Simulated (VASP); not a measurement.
Nd2Y2Cl:

```xyz
5
Lattice="4.9384 0.0000 0.0000 -2.4692 4.2768 0.0000 0.0000 0.0000 7.4649" Properties=species:S:1:pos:R:3 pbc="T T T"
Nd    0.0000    0.0000    6.0088
Nd    0.0000    0.0000    1.4561
Y     0.0000    2.8512    0.0000
Y     2.4692    1.4256    0.0000
Cl    0.0000    0.0000    3.7324
```

The cell was generated, and may not be a known phase.

```yaml
Program: VASP 6.6.1
Task: relaxation of cell and atoms
Functional: PBE
Potentials_or_basis: VASP PAW PBE potentials, release 64 (Nd_3, Y_sv, Cl), 4f in core
Cutoff: 500 eV
k_mesh: 4 × 4 × 2
Occupations: gaussian, width 0.2 eV
Spin: no spin polarisation
```

At the start: pressure 20.8 GPa; volume 31.53 Å³/atom.

Question: Where does the relaxation end?

Answer: Over 12 steps the energy falls by 884.9 meV/atom and the volume is 49.06 Å³/atom (+55.6 %); space group P6/mmm (No. 191, to 0.1 Å) before and after.

The path:
```
step  energy change (eV)  largest force (eV/Å)  pressure (GPa)  volume (Å³)
   1              0.0000                3.5556           20.81       157.66
   2             -3.6443                1.3953           -0.89       268.18
   3             -3.9031                1.8446            2.45       222.04
   4             -3.9266                1.8141            1.33       233.74
   5             -3.9284                1.8266            1.51       231.57
   6             -4.2966                0.8982           -0.34       250.74
   7             -4.3336                0.5020           -1.04       259.92
   8             -4.4131                0.1296           -0.25       250.19
   9             -4.4140                0.0751           -0.15       249.16
  10             -4.4196                0.0909           -0.04       247.18
  11             -4.4226                0.1155            0.12       244.38
  12             -4.4246                0.0581            0.00       245.30
```

Final structure:
```
Nd Y Cl
1.0
     5.59392    0.00000    0.00000
    -2.79696    4.84448    0.00000
     0.00000    0.00000    9.05191
Nd Y Cl
2 2 1
Direct
  0.00000 0.00000 0.80414
  0.00000 0.00000 0.19586
  0.33333 0.66667 0.00000
  0.66667 0.33333 0.00000
  0.00000 0.00000 0.50000
```

Caveat: the k points lie up to 0.35 Å⁻¹ apart in the final cell, too coarse for converged energies and pressures of a metal; the volume moved by over 15 % at a fixed basis, so the end points are rough; the run has no spin polarisation; the relaxation stopped at a loose force limit of 0.08 eV/Å, so its end isn't a converged minimum.

Timing: the PBE cell relaxation behind this (5 atoms in its input) took 15 min of wall time on one MPI rank of Intel Xeon 6975P-C (Granite Rapids). Launch command: `mpirun -np 1 vasp_std > vasp.out`. The host was shared with other jobs.
